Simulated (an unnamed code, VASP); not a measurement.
Two plane-wave programs on GaP

```
CELL_PARAMETERS angstrom
0.00000 2.75330 2.75330
2.75330 0.00000 2.75330
2.75330 2.75330 0.00000
ATOMIC_POSITIONS crystal
Ga 0.00000 0.00000 0.00000
P 0.25000 0.25000 0.25000
```

Alike in both runs: task single point; functional PBE; k mesh 8 × 8 × 8; occupations gaussian, width 0.02 eV; no spin polarisation.

|  | VASP | unnamed code |
| --- | --- | --- |
| version | VASP 6.6.1 | unnamed code |
| potentials or method | VASP PAW PBE potentials, release 64 (Ga_d, P) | scalar-relativistic, plane waves, PAW |
| plane-wave cutoff (eV) | 500 | 420 |
| valence electrons in the cell | 18 | 18 |

```csv
,VASP,unnamed code,unnamed code less VASP
gap on the k mesh at the Fermi level (eV),1.57,1.58,+0.004
least direct gap on the mesh (eV),1.57,1.58,+0.004
pressure (GPa),-0.1,0.0,+0.10
```

How long it took:

|  | VASP | unnamed code |
| --- | --- | --- |
| wall time | not given | 1.5 s |
| run on | 1 core | 4 threads |
| processor | Intel Xeon 8259CL | AMD EPYC 7R43 (Zen 3) |
| launch command | `mpirun -np 1 vasp_std > vasp.out` | `dft run input.yaml --threads 4 --pin off --max-ram 10240MiB --backend cpu --events-out ev --progress --plain --runs-dir out` |

Each run was timed once on a shared host, so it is rough. A run may also have computed things that aren't shown. The unnamed code was a development build. These times show the scale of the cost.
